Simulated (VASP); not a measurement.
# KBr (Fm-3m) in VASP: further runs

Runs on KBr. Level: PBEsol. Tasks: relaxation of cell and atoms.

Everything below comes from runs of VASP 6.6.1. Logs are shortened: lines on timing, memory, paths and dates and some standing lists are left out, and cuts for length are marked.

### Step 1. The cell of the first run

Symmetry: Fm-3m, No. 225, cubic system. Conventional cell: a = 6.549 Å, b = 6.549 Å, c = 6.549 Å, α = 90.00°, β = 90.00°, γ = 90.00°. Within 4.3 Å of K (site symmetry m-3m) lie 6 Br at 3.27 Å. Br (site symmetry m-3m) has 6 K at 3.27 Å within 4.3 Å.

### Step 2. Relaxation of cell and atoms, PBEsol, target pressure 2 GPa, at which the enthalpy is minimised

INCAR

```
SYSTEM = KBr
ALGO = Normal
EDIFF = 1E-7
EDIFFG = -0.002
ENCUT = 600
GGA = PS
IBRION = 2
ISIF = 3
ISMEAR = 0
LASPH = .True.
LCHARG = .False.
LREAL = .False.
LWAVE = .False.
NELM = 80
NSW = 100
PREC = Accurate
PSTRESS = 20.0
SIGMA = 0.01
```

KPOINTS

```
k-points
0
Gamma
  6 6 6
  0 0 0
```

POSCAR

```
KBr
1.0
    0.0000000000      3.2745238013      3.2745238013
    3.2745238013      0.0000000000      3.2745238013
    3.2745238013      3.2745238013      0.0000000000
K Br
1 1
Direct
    0.0000000000      0.0000000000      0.0000000000
    0.5000000000      0.5000000000      0.5000000000
```

Potentials or basis: VASP PAW PBE potentials, release 64 (K_sv, Br).

Command:

```
$ cat potpaw_PBE.64/K_sv/POTCAR potpaw_PBE.64/Br/POTCAR > POTCAR
$ mpirun -np 1 vasp_std > vasp.out
```

OUTCAR:

```text
SYSTEM = KBr
   EDIFF = 1E-7
   EDIFFG = -0.002
   ENCUT = 600
   GGA = PS
   IBRION = 2
   ISIF = 3
   ISMEAR = 0
   LASPH = .True.
   LREAL = .False.
   NELM = 80
   NSW = 100
   PREC = Accurate
   PSTRESS = 20.0

 ion  position               nearest neighbor table
   1  0.000  0.000  0.000-   2 3.27   2 3.27   2 3.27   2 3.27   2 3.27   2 3.27
   2  0.500  0.500  0.500-   1 3.27   1 3.27   1 3.27   1 3.27   1 3.27   1 3.27

  LATTYP: Found a face centered cubic cell.
 ALAT       =     6.5490476026

  Lattice vectors:

 A1 = (   0.0000000000,   3.2745238013,   3.2745238013)
 A2 = (   3.2745238013,   0.0000000000,   3.2745238013)
 A3 = (   3.2745238013,   3.2745238013,   0.0000000000)

Analysis of symmetry for initial positions (statically):
=====================================================================
 Subroutine PRICEL returns:
 Original cell was already a primitive cell.

 Routine SETGRP: Setting up the symmetry group for a
 face centered cubic supercell.

 Subroutine GETGRP returns: Found 48 space group operations
 (whereof 48 operations were pure point group operations)
 out of a pool of 48 trial point group operations.

The static configuration has the point symmetry O_h .

Analysis of symmetry for dynamics (positions and initial velocities):
=====================================================================
 Subroutine PRICEL returns:
 Original cell was already a primitive cell.

 Routine SETGRP: Setting up the symmetry group for a
 face centered cubic supercell.

 Subroutine GETGRP returns: Found 48 space group operations
 (whereof 48 operations were pure point group operations)
 out of a pool of 48 trial point group operations.

The dynamic configuration has the point symmetry O_h .

 Subroutine INISYM returns: Found 48 space group operations
 (whereof 48 operations are pure point group operations),
 and found     1 'primitive' translations

----------------------------------------------------------------------------------------

                                     Primitive cell

  volume of cell :      70.2222

  direct lattice vectors                    reciprocal lattice vectors
     0.000000000  3.274523801  3.274523801    -0.152693958  0.152693958  0.152693958
     3.274523801  0.000000000  3.274523801     0.152693958 -0.152693958  0.152693958
     3.274523801  3.274523801  0.000000000     0.152693958  0.152693958 -0.152693958

  length of vectors
     4.630875970  4.630875970  4.630875970     0.264473693  0.264473693  0.264473693

  position of ions in fractional coordinates (direct lattice)
     0.000000000  0.000000000  0.000000000
     0.500000000  0.500000000  0.500000000

  ion indices of the primitive-cell ions
   primitive index   ion index
                 1           1
                 2           2

----------------------------------------------------------------------------------------

 KPOINTS: k-points

Automatic generation of k-mesh.
 Grid dimensions read from file:
 generate k-points for:    6    6    6

 Generating k-lattice:

  Cartesian coordinates                     Fractional coordinates (reciprocal lattice)
    -0.025448993  0.025448993  0.025448993     0.166666667  0.000000000  0.000000000
     0.025448993 -0.025448993  0.025448993     0.000000000  0.166666667  0.000000000
     0.025448993  0.025448993 -0.025448993     0.000000000  0.000000000  0.166666667

  Length of vectors
     0.044078949  0.044078949  0.044078949

  Shift w.r.t. Gamma in fractional coordinates (k-lattice)
     0.000000000  0.000000000  0.000000000

 Subroutine IBZKPT returns following result:
 ===========================================

 Found     16 irreducible k-points:

 Following reciprocal coordinates:
            Coordinates               Weight
  0.000000  0.000000  0.000000      1.000000
  0.166667  0.000000  0.000000      8.000000
  0.333333  0.000000  0.000000      8.000000
  0.500000  0.000000  0.000000      4.000000
  0.166667  0.166667  0.000000      6.000000
  0.333333  0.166667  0.000000     24.000000
[... 8 lines left out ...]
 -0.333333  0.333333  0.166667     24.000000
 -0.333333  0.500000  0.166667     12.000000
   k-points           NKPTS =     16   k-points in BZ     NKDIM =     16   number of bands    NBANDS=     12
   number of dos      NEDOS =    301   number of ions     NIONS =      2
   total plane-waves  NPLWV =  64000
   dimension x,y,z NGX =    40 NGY =   40 NGZ =   40
   dimension x,y,z NGXF=    80 NGYF=   80 NGZF=   80
   ions per type =               1   1
   NGX,Y,Z   is equivalent  to a cutoff of  14.36, 14.36, 14.36 a.u.
   NGXF,Y,Z  is equivalent  to a cutoff of  28.72, 28.72, 28.72 a.u.
 SYSTEM =  KBr
   PREC   = accura    normal or accurate (medium, high low for compatibility)
   ISTART =      0    job   : 0-new  1-cont  2-samecut
   ICHARG =      2    charge: 1-file 2-atom 10-const
   ISPIN  =      1    spin polarized calculation?
   LNONCOLLINEAR =      F non collinear calculations
   LSORBIT =      F    spin-orbit coupling
   LASPH  =      T    aspherical Exc in radial PAW
   ENCUT  =  600.0 eV  44.10 Ry    6.64 a.u.   9.25  9.25  9.25*2*pi/ulx,y,z
   NELM   =     80;   NELMIN=  2; NELMDL= -5     # of ELM steps
   EDIFF  = 0.1E-06   stopping-criterion for ELM
   LREAL  =      F    real-space projection
   EDIFFG = -.2E-02   stopping-criterion for IOM
   NSW    =    100    number of steps for IOM
   IBRION =      2    ionic relax: 0-MD 1-quasi-New 2-CG
   NFREE  =      1    steps in history (QN), initial steepest desc. (CG)
   ISIF   =      3    stress and relaxation
   ISYM   =      2    0-nonsym 1-usesym 2-fastsym
   POTIM  = 0.5000    time-step for ionic-motion
   TEBEG  =    0.0;   TEEND  =   0.0 temperature during run
   PSTRESS=   20.0 pullay stress
   NELECT =      16.0000    total number of electrons
   NUPDOWN=      -1.0000    fix difference up-down
   EMIN   =  10.00;   EMAX   =-10.00  energy-range for DOS
   EFERMI =   0.00;   METHOD = LEGACY
   ISMEAR =     0;   SIGMA  =   0.01  broadening in eV -4-tet -1-fermi 0-gaus
   EFERMI_NEDOS =   21; number of points for ismear=-14 and -15
   IALGO  =     38    algorithm
   IMIX   =      4    mixing-type and parameters
     AMIX     =   0.40;   BMIX     =  1.00
     AMIX_MAG =   1.60;   BMIX_MAG =  1.00
  volume/ion in A,a.u.               =      35.11       236.94
  Fermi-wavevector in a.u.,A,eV,Ry     =   0.999900  1.889537 13.603112  0.999801
  Thomas-Fermi vector in A             =   2.132221
   LORBIT       =      0    0 simple, 1 ext, 2 COOP (PROOUT), +10 PAW based schemes
   GGA     = PS    functional components
   LHFCALC =     F    Hartree Fock is set to
   AEXX    =    0.0000 exact exchange contribution
   IVDW    =     0    specifies the selected vdW correction
   LEPSILON=     F    determine dielectric tensor
   LRPA    =     F    only Hartree local field effects (RPA)
 conjugate gradient relaxation of ions
 non-spin polarized calculation
 Gauss-broadening in eV      SIGMA  =   0.01
  energy-cutoff  :      600.00
  volume of cell :       70.22
 maximum number of plane-waves:      2397
 NGX is ok and might be reduce to    40

--------------------------------------- Ionic step        1  -------------------------------------------

 number of electron      16.0000001 magnetization

 Free energy of the ion-electron system (eV)
  ---------------------------------------------------
  ext. energy  EPLUGINS =         0.00000000
  ---------------------------------------------------
  free energy    TOTEN  =        -6.45990538 eV

  energy without entropy =       -6.45990538  energy(sigma->0) =       -6.45990538

------------------------ aborting loop because EDIFF is reached ----------------------------------------

  FORCE on cell =-STRESS in cart. coord.  units (eV):
  Direction    XX          YY          ZZ          XY          YZ          ZX
  --------------------------------------------------------------------------------------
  -------------------------------------------------------------------------------------
  Total        0.0305754      0.0305754      0.0305754      0.0000000     -0.0000000      0.0000000
  in kB        0.6976023      0.6976023      0.6976023      0.0000000     -0.0000000      0.0000000
  external PRESSURE =     -19.3023977 kB  Pullay stress =      20.0000000 kB

 VOLUME and BASIS-vectors are now :
 -----------------------------------------------------------------------------
  energy-cutoff  :      600.00
  volume of cell :       70.22
      direct lattice vectors                 reciprocal lattice vectors
     0.000000000  3.274523801  3.274523801    -0.152693958  0.152693958  0.152693958
     3.274523801  0.000000000  3.274523801     0.152693958 -0.152693958  0.152693958
     3.274523801  3.274523801  0.000000000     0.152693958  0.152693958 -0.152693958
[... 84 lines left out ...]
  FREE ENERGIE OF THE ION-ELECTRON SYSTEM (eV)
  ---------------------------------------------------
  free  energy   TOTEN  =        -6.4237760664 eV

  energy  without entropy=       -6.4237760664  energy(sigma->0) =       -6.42377607

  enthalpy is  TOTEN    =        -5.6258061031 eV   P V=        0.7979699633

--------------------------------------- Ionic step        4  -------------------------------------------

 number of electron      16.0000000 magnetization

 Free energy of the ion-electron system (eV)
  ---------------------------------------------------
  ext. energy  EPLUGINS =         0.00000000
  ---------------------------------------------------
  free energy    TOTEN  =        -6.42153574 eV

  energy without entropy =       -6.42153574  energy(sigma->0) =       -6.42153574

 E-fermi :  -1.1678     XC(G=0):  -8.0602

 val. band max:       -1.3091974284   @ k =   0.0000   0.0000   0.0000
 cond. band min:       3.2866863205   @ k =   0.0000   0.0000   0.0000
 fundamental gap:      4.5958837489
 Fermi energy:        -1.1678274826

 k-point     1 :       0.0000    0.0000    0.0000
  band No.  band energies     occupation
      1     -28.6893      2.00000
      2     -13.7845      2.00000
      3     -12.2442      2.00000
      4     -12.2442      2.00000
      5     -12.2442      2.00000
      6      -1.3092      2.00000
      7      -1.3092      2.00000
      8      -1.3092      2.00000
      9       3.2867      0.00000
     10       6.1961      0.00000
     11       6.1961      0.00000
     12       6.1961      0.00000

 k-point     2 :       0.1667    0.0000    0.0000
  band No.  band energies     occupation
      1     -28.6865      2.00000
      2     -13.8430      2.00000
      3     -12.2461      2.00000
      4     -12.2461      2.00000
      5     -12.1602      2.00000
      6      -1.7753      2.00000
      7      -1.4328      2.00000
      8      -1.4328      2.00000
      9       4.0295      0.00000
     10       6.0705      0.00000
     11       6.5648      0.00000
     12       6.5648      0.00000
[... 230 lines left out ...]
 POSITION                                       TOTAL-FORCE (eV/Angst)
 -----------------------------------------------------------------------------------
      6.34107      6.34107      6.34107        -0.000000     -0.000000      0.000000
      3.17053      3.17053      3.17053         0.000000      0.000000     -0.000000
 -----------------------------------------------------------------------------------
    total drift:                                0.000000     -0.000000      0.000000

  FREE ENERGIE OF THE ION-ELECTRON SYSTEM (eV)
  ---------------------------------------------------
  free  energy   TOTEN  =        -6.4215357405 eV

  energy  without entropy=       -6.4215357405  energy(sigma->0) =       -6.42153574

  enthalpy is  TOTEN    =        -5.6258400063 eV   P V=        0.7956957342

 reached required accuracy - stopping structural energy minimisation
```

Wall time 81 s (1 thread of Intel Xeon Platinum 8488C (Sapphire Rapids), shared host); peak memory 0.24 GiB.

What came out:

```yaml
Free_energy: -6.4215 eV
Relaxed_volume: 31.87 Å³/atom
Relaxed_cell: a = 4.484 Å, b = 4.484 Å, c = 4.484 Å, α = 60.00°, β = 60.00°, γ = 60.00°
Space_group_after_relaxing_to_0.1_Å: Fm-3m (No. 225)
Energy_change_on_relaxing_the_run_minimises_the_enthalpy: +19.2 meV/atom
Ionic_steps: 4
Pressure_after_relaxing: 2.0 GPa
Band_gap_on_the_k_mesh: 4.60 eV
```

Step by step:
```tsv
step	energy change (eV)	largest force (eV/Å)	pressure (GPa)	volume (Å³)
1	0.0000	0.0000	0.07	70.22
2	0.0158	0.0000	1.21	66.01
3	0.0361	0.0000	1.93	63.92
4	0.0384	0.0000	2.01	63.74
```

Final structure:
```cif
data_structure
_symmetry_space_group_name_H-M 'P 1'
_symmetry_Int_Tables_number 1
_cell_length_a 4.4838
_cell_length_b 4.4838
_cell_length_c 4.4838
_cell_angle_alpha 60.000
_cell_angle_beta 60.000
_cell_angle_gamma 60.000
_cell_volume 63.74
loop_
_atom_site_label
_atom_site_type_symbol
_atom_site_fract_x
_atom_site_fract_y
_atom_site_fract_z
_atom_site_occupancy
K1 K 0.00000 0.00000 0.00000 1
Br1 Br 0.50000 0.50000 0.50000 1
```

Caveat: the cell is relaxed towards a set pressure, so the run minimises the enthalpy, not the energy; the PAW data sets were made with another functional, which shifts forces and pressure a little.

(Continued in part 2 of 2.)
